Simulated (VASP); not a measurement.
# WS2 in VASP: single point with PBEsol

Aim: the single point of WS2 with PBEsol.

Program: VASP 6.6.1. These are calculated values, not measurements. Logs are shortened: lines on timing, memory, paths and dates and some standing lists are left out, and cuts for length are marked.

## (1) The cell of the first run

The cell holds a slab with vacuum, 3 atoms: a = 3.184 Å, b = 3.184 Å, c = 16.951 Å, α = 90.00°, β = 90.00°, γ = 120.00°.

## (2) Single point, PBEsol

INCAR reads:

```
PREC = Accurate
ENCUT = 500
EDIFF = 1E-6
ISMEAR = 1
SIGMA = 0.1
LREAL = False
LASPH = True
NELM = 120
ALGO = Normal
ISIF = 2
LWAVE = False
LCHARG = False
GGA = PS
NBANDS = 20
GGA_COMPAT = False
```

KPOINTS reads:

```
Automatic mesh
0
Gamma
  10 10 2
```

POSCAR reads:

```
WS2
1.0
    3.1835160000      0.0000000000      0.0000000000
   -1.5917580000      2.7570060000      0.0000000000
    0.0000000000      0.0000000000     16.9505780000
W S
1 2
Direct
    0.3333333333      0.6666666667      0.0000000000
    0.6666666667      0.3333333333      0.9079990000
    0.6666666667      0.3333333333      0.0920010000
```

Potentials or basis: VASP PAW PBE potentials, release 64 (W_sv, S).

Launch:

```sh
cat potpaw_PBE.64/W_sv/POTCAR potpaw_PBE.64/S/POTCAR > POTCAR
mpirun -np 1 vasp_std > vasp.out
```

OUTCAR:

```text
PREC = Accurate
   ENCUT = 500
   EDIFF = 1E-6
   ISMEAR = 1
   LREAL = False
   LASPH = True
   NELM = 120
   ISIF = 2
   GGA = PS

 ion  position               nearest neighbor table
   1  0.333  0.667  0.000-   2 2.41   3 2.41   2 2.41   3 2.41   2 2.41   3 2.41
   2  0.667  0.333  0.908-   1 2.41   1 2.41   1 2.41
   3  0.667  0.333  0.092-   1 2.41   1 2.41   1 2.41

  LATTYP: Found a hexagonal cell.
 ALAT       =     3.1835160000
 C/A-ratio  =     5.3244833700

  Lattice vectors:

 A1 = (   3.1835160000,   0.0000000000,   0.0000000000)
 A2 = (  -1.5917580000,   2.7570060000,   0.0000000000)
 A3 = (   0.0000000000,   0.0000000000,  16.9505780000)

Analysis of symmetry for initial positions (statically):
=====================================================================
 Subroutine PRICEL returns:
 Original cell was already a primitive cell.

 Routine SETGRP: Setting up the symmetry group for a
 hexagonal supercell.

 Subroutine GETGRP returns: Found 12 space group operations
 (whereof 12 operations were pure point group operations)
 out of a pool of 24 trial point group operations.

The static configuration has the point symmetry D_3h.

Analysis of symmetry for dynamics (positions and initial velocities):
=====================================================================
 Subroutine PRICEL returns:
 Original cell was already a primitive cell.

 Routine SETGRP: Setting up the symmetry group for a
 hexagonal supercell.

 Subroutine GETGRP returns: Found 12 space group operations
 (whereof 12 operations were pure point group operations)
 out of a pool of 24 trial point group operations.

The dynamic configuration has the point symmetry D_3h.

 Subroutine INISYM returns: Found 12 space group operations
 (whereof 12 operations are pure point group operations),
 and found     1 'primitive' translations

----------------------------------------------------------------------------------------

                                     Primitive cell

  volume of cell :     148.7748

  direct lattice vectors                    reciprocal lattice vectors
     3.183516000  0.000000000  0.000000000     0.314118101  0.181356152  0.000000000
    -1.591758000  2.757006000  0.000000000     0.000000000  0.362712305  0.000000000
     0.000000000  0.000000000 16.950578000     0.000000000  0.000000000  0.058995038

  length of vectors
[... 83 lines left out ...]
   NELM   =    120;   NELMIN=  2; NELMDL= -5     # of ELM steps
   EDIFF  = 0.1E-05   stopping-criterion for ELM
   LREAL  =      F    real-space projection
   EDIFFG = 0.1E-04   stopping-criterion for IOM
   NSW    =      0    number of steps for IOM
   IBRION =     -1    ionic relax: 0-MD 1-quasi-New 2-CG
   NFREE  =      0    steps in history (QN), initial steepest desc. (CG)
   ISIF   =      2    stress and relaxation
   ISYM   =      2    0-nonsym 1-usesym 2-fastsym
   POTIM  = 0.5000    time-step for ionic-motion
   TEBEG  =    0.0;   TEEND  =   0.0 temperature during run
   PSTRESS=    0.0 pullay stress
   NELECT =      26.0000    total number of electrons
   NUPDOWN=      -1.0000    fix difference up-down
   EMIN   =  10.00;   EMAX   =-10.00  energy-range for DOS
   EFERMI =   0.00;   METHOD = LEGACY
   ISMEAR =     1;   SIGMA  =   0.10  broadening in eV -4-tet -1-fermi 0-gaus
   EFERMI_NEDOS =   21; number of points for ismear=-14 and -15
   IALGO  =     38    algorithm
   IMIX   =      4    mixing-type and parameters
     AMIX     =   0.40;   BMIX     =  1.00
     AMIX_MAG =   1.60;   BMIX_MAG =  1.00
  volume/ion in A,a.u.               =      49.59       334.66
  Fermi-wavevector in a.u.,A,eV,Ry     =   0.915285  1.729637 11.398227  0.837746
  Thomas-Fermi vector in A             =   2.040009
   LORBIT       =      0    0 simple, 1 ext, 2 COOP (PROOUT), +10 PAW based schemes
   GGA     = PS    functional components
   LHFCALC =     F    Hartree Fock is set to
   AEXX    =    0.0000 exact exchange contribution
   IVDW    =     0    specifies the selected vdW correction
   LEPSILON=     F    determine dielectric tensor
   LRPA    =     F    only Hartree local field effects (RPA)
 non-spin polarized calculation
 Methfessel and Paxton  Order N= 1 SIGMA  =   0.10
  energy-cutoff  :      500.00
  volume of cell :      148.77
 maximum number of plane-waves:      3804
 NGX is ok and might be reduce to    24

 number of electron      25.9999999 magnetization

 Free energy of the ion-electron system (eV)
  ---------------------------------------------------
  ext. energy  EPLUGINS =         0.00000000
  ---------------------------------------------------
  free energy    TOTEN  =       -25.23497107 eV

  energy without entropy =      -25.23585579  energy(sigma->0) =      -25.23526598

 E-fermi :  -1.2545     XC(G=0):  -4.5506

 val. band max:       -1.2790180037   @ k =   0.0000   0.0000   0.5000
 cond. band min:       0.7159494449   @ k =   0.3000   0.3000   0.5000
 fundamental gap:      1.9949674486
 Fermi energy:        -1.2544915262

 k-point     1 :       0.0000    0.0000    0.0000
  band No.  band energies     occupation
      1     -75.2308      2.00000
      2     -39.4773      2.00000
      3     -39.3233      2.00000
      4     -39.3233      2.00000
      5     -16.0299      2.00000
      6     -14.3465      2.00000
[... 541 lines left out ...]
     19       6.8918      0.00000
     20       6.9580      0.00000

 [... further k-points ...]

------------------------ aborting loop because EDIFF is reached ----------------------------------------

  FORCE on cell =-STRESS in cart. coord.  units (eV):
  Direction    XX          YY          ZZ          XY          YZ          ZX
  --------------------------------------------------------------------------------------
  -------------------------------------------------------------------------------------
  Total       -1.2665431     -1.2665434     -0.3738668      0.0000000     -0.0000000      0.0000000
  in kB      -13.6395896    -13.6395923     -4.0262267      0.0000000     -0.0000000      0.0000000
  external PRESSURE =     -10.4351362 kB  Pullay stress =       0.0000000 kB

 VOLUME and BASIS-vectors are now :
 -----------------------------------------------------------------------------
  energy-cutoff  :      500.00
  volume of cell :      148.77
      direct lattice vectors                 reciprocal lattice vectors
     3.183516000  0.000000000  0.000000000     0.314118101  0.181356152  0.000000000
    -1.591758000  2.757006000  0.000000000     0.000000000  0.362712305  0.000000000
     0.000000000  0.000000000 16.950578000     0.000000000  0.000000000  0.058995038

 POSITION                                       TOTAL-FORCE (eV/Angst)
 -----------------------------------------------------------------------------------
     -0.00000      1.83800      0.00000        -0.000000     -0.000000      0.000000
      1.59176      0.91900     15.39111         0.000000      0.000000      0.109772
      1.59176      0.91900      1.55947         0.000000      0.000000     -0.109772
 -----------------------------------------------------------------------------------
    total drift:                                0.000000      0.000003      0.000000

  FREE ENERGIE OF THE ION-ELECTRON SYSTEM (eV)
  ---------------------------------------------------
  free  energy   TOTEN  =       -25.2349710728 eV

  energy  without entropy=      -25.2358557923  energy(sigma->0) =      -25.23526598
```

OSZICAR:

```text
N       E                     dE             d eps       ncg     rms          rms(c)
DAV:   1     0.173503089228E+03    0.17350E+03   -0.13625E+04  1344   0.105E+03
DAV:   2    -0.131037072801E+02   -0.18661E+03   -0.18095E+03  1440   0.253E+02
DAV:   3    -0.263445316320E+02   -0.13241E+02   -0.13142E+02  1508   0.662E+01
[... 14 lines left out ...]
DAV:  18    -0.252349523387E+02   -0.39021E-04   -0.21272E-06  1076   0.548E-03    0.284E-03
DAV:  19    -0.252349664748E+02   -0.14136E-04   -0.87940E-07  1188   0.300E-03    0.300E-03
DAV:  20    -0.252349698692E+02   -0.33945E-05   -0.16539E-07  1076   0.151E-03    0.172E-03
DAV:  21    -0.252349709043E+02   -0.10351E-05   -0.53638E-08   908   0.896E-04    0.538E-04
DAV:  22    -0.252349710728E+02   -0.16857E-06   -0.64456E-09   828   0.390E-04
   1 F= -.25234971E+02 E0= -.25235266E+02  d E =0.884719E-03
```

stdout:

```text
POSCAR found type information on POSCAR W S
 POSCAR found :  2 types and       3 ions
 scaLAPACK will be used
 -----------------------------------------------------------------------------
|                                                                             |
|                                                                             |
|     You enforced a specific xc type in the INCAR file but a different       |
|     I HOPE YOU KNOW WHAT YOU ARE DOING!                                     |
|                                                                             |
 -----------------------------------------------------------------------------

 LDA part: xc-table for (Slater+PW92), standard interpolation
 POSCAR, INCAR and KPOINTS ok, starting setup
 FFT: planning ... GRIDC
 FFT: planning ... GRID_SOFT
 FFT: planning ... GRID
 WAVECAR not read
 entering main loop
```

Wall time 73 s (1 thread of Intel Xeon 8481C, shared host); peak memory 0.28 GiB.

Results:

* Free energy: -25.2350 eV
* Largest force: 0.110 eV/Å
* Band gap on the k mesh: 1.99 eV (least direct gap 2.15 eV)

Forces on the atoms (eV/Å):
```
W    0.000  0.000  0.000
S    0.000  0.000  0.110
S    0.000  0.000 -0.110
```

Caveat: there is no dipole correction, which matters where the two faces differ; the PAW data sets were made with another functional, which shifts forces and pressure a little; spin-orbit coupling is left out, which moves the levels of the heavy elements.
